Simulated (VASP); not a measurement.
Write the native input for VASP 6.6.1 that does the following.

| Quantity | Value |
| --- | --- |
| Task | single point |
| Functional | PBEsol |
| Potentials or basis | VASP PAW PBE potentials, release 64 (Al, N, O) |
| Cutoff | 520 eV |
| k mesh | 1 × 1 × 1, shifted |
| Occupations | fermi-dirac, width 0.05 eV |
| Spin | no spin polarisation |
| Dipole correction | no |
| Further INCAR settings | LREAL = Auto; ALGO = Normal; EDIFF = 1e-06; NBANDS = 249; ISYM = 0 |

The structure of Al48N48O (a cell with a defect) lies in POSCAR:

```
Al48N48O
1.0
    9.3414480000      0.0000000000      0.0000000000
    0.0000000000     10.7865750000      0.0000000000
    0.0000000000      0.0000000000      9.9670570000
Al N O
48 48 1
Direct
    0.1667980000      0.0823960000      0.2490750000
    0.1669810000      0.0821430000      0.7498420000
    0.9997560000      0.3328010000      0.2500820000
    0.0003040000      0.3333970000      0.7487890000
    0.5001430000      0.0823400000      0.2499320000
    0.5008500000      0.0830190000      0.7493430000
    0.3333600000      0.3313980000      0.2482350000
    0.3314920000      0.3303930000      0.7499240000
    0.1659040000      0.5824990000      0.2467850000
    0.1703740000      0.5818310000      0.7488870000
    0.0010960000      0.8329980000      0.2498920000
    0.0020920000      0.8331200000      0.7497360000
    0.8338400000      0.0837770000      0.2492090000
    0.8350960000      0.0847880000      0.7501560000
    0.6651510000      0.3329310000      0.2478470000
    0.6671250000      0.3323430000      0.7492170000
    0.4972920000      0.5804310000      0.2343520000
    0.5081140000      0.5835550000      0.7364070000
    0.3337270000      0.8317180000      0.2478850000
    0.3357470000      0.8328030000      0.7486330000
    0.8339830000      0.5833300000      0.2483660000
    0.8419960000      0.5820900000      0.7564760000
    0.6676630000      0.8320750000      0.2489380000
    0.6712820000      0.8388450000      0.7566800000
    0.0005620000      0.1677450000      0.4994280000
    0.0011310000      0.1665120000      0.9994600000
    0.3319690000      0.1624890000      0.4996160000
    0.3336540000      0.1655010000      0.9994020000
    0.1659460000      0.4149520000      0.4976950000
    0.1670150000      0.4157130000      0.9991060000
    0.0038030000      0.6666390000      0.4996140000
    0.0028330000      0.6665940000      0.0002720000
    0.6662410000      0.1673280000      0.4988400000
    0.6672380000      0.1661090000      0.9996150000
    0.4939000000      0.4093100000      0.5013700000
    0.5001980000      0.4152850000      0.9926000000
    0.3193310000      0.6683190000      0.4980370000
    0.3350870000      0.6658590000      0.9937420000
    0.1672890000      0.9168220000      0.4996540000
    0.1679270000      0.9158330000      0.9991920000
    0.8312230000      0.4183100000      0.4991350000
    0.8342630000      0.4150150000      0.0010150000
    0.7033030000      0.6832860000      0.5176280000
    0.6683050000      0.6662040000      0.9958810000
    0.5016120000      0.9153200000      0.5002850000
    0.5004630000      0.9168980000      0.0010220000
    0.8371060000      0.9220370000      0.4997820000
    0.8358680000      0.9173420000      0.0017990000
    0.0006130000      0.1663930000      0.1902120000
    0.0013970000      0.1669440000      0.6903240000
    0.3335660000      0.1645820000      0.1898540000
    0.3332230000      0.1639000000      0.6903560000
    0.1664530000      0.4156080000      0.1899400000
    0.1669940000      0.4158400000      0.6889130000
    0.0002430000      0.6672290000      0.1898160000
    0.0047820000      0.6665110000      0.6905640000
    0.6667010000      0.1656860000      0.1904680000
    0.6678890000      0.1659500000      0.6897990000
    0.4993340000      0.4130410000      0.1828690000
    0.4975620000      0.4105930000      0.6933190000
    0.3309150000      0.6665350000      0.1839790000
    0.3350140000      0.6664890000      0.6875020000
    0.1673730000      0.9158510000      0.1901110000
    0.1686010000      0.9158900000      0.6901570000
    0.8330540000      0.4159160000      0.1916690000
    0.8333240000      0.4175880000      0.6904330000
    0.6661210000      0.6653950000      0.1897750000
    0.6840190000      0.6743530000      0.7062340000
    0.5005660000      0.9155540000      0.1918020000
    0.5030920000      0.9158440000      0.6910140000
    0.8346630000      0.9165770000      0.1921740000
    0.8368650000      0.9190080000      0.6906450000
    0.1649930000      0.0815410000      0.4398830000
    0.1669310000      0.0822430000      0.9404850000
    0.9977710000      0.3334020000      0.4405440000
    0.0004680000      0.3327320000      0.9399080000
    0.5004930000      0.0816140000      0.4408660000
    0.5007440000      0.0828950000      0.9403360000
    0.3288820000      0.3257940000      0.4392920000
    0.3317950000      0.3312860000      0.9397640000
    0.1604550000      0.5813210000      0.4370740000
    0.1678110000      0.5820930000      0.9388770000
    0.0006840000      0.8335700000      0.4413360000
    0.0010300000      0.8329300000      0.9404590000
    0.8338030000      0.0860270000      0.4397820000
    0.8344480000      0.0832810000      0.9410030000
    0.6639810000      0.3343550000      0.4390120000
    0.6687660000      0.3320100000      0.9394710000
    0.4530340000      0.5654170000      0.4175170000
    0.5023250000      0.5829580000      0.9344750000
    0.3339180000      0.8330490000      0.4395440000
    0.3348910000      0.8335040000      0.9390740000
    0.8407470000      0.5847310000      0.4388200000
    0.8373550000      0.5815510000      0.9451960000
    0.6710220000      0.8361540000      0.4407710000
    0.6684650000      0.8356560000      0.9456320000
    0.5594310000      0.5825350000      0.5246380000
```

The input as run:

INCAR

```
SYSTEM = Al48N48O
PREC     = Accurate       ! precision mode
ENCUT    = 520            ! plane-wave cutoff, eV
EDIFF    = 1E-6           ! SCF threshold, eV
ISMEAR   = -1             ! smearing method
SIGMA    = 0.05           ! smearing width, eV
LREAL    = Auto         
LASPH    = .True.         ! aspherical terms in the spheres
NELM     = 120            ! most SCF steps
ALGO     = Normal         ! electronic algorithm
ISIF     = 2              ! what is computed and relaxed
LWAVE    = .False.        ! write WAVECAR
LCHARG   = .False.        ! write CHGCAR
GGA      = PS             ! functional
ISYM     = 0            
NBANDS   = 249            ! bands
GGA_COMPAT= .False.
```

KPOINTS

```
Automatic mesh
0
Gamma
  1 1 1
  0.25 0.25 0.25
```

Potentials or basis: VASP PAW PBE potentials, release 64 (Al, N, O).

Command:

```sh
$ cat potpaw_PBE.64/Al/POTCAR potpaw_PBE.64/N/POTCAR potpaw_PBE.64/O/POTCAR > POTCAR
$ mpirun -np 1 vasp_std > vasp.out
```

It gave:

```
Pressure               : 1.9 GPa
Largest force          : 0.135 eV/Å
Band gap on the k mesh : 4.62 eV
```

Caveat: the PAW data sets were made with another functional, which shifts forces and pressure a little.

It took 59 min on 1 thread of Intel Xeon 8259CL (shared host), peak memory 1.3 GiB.
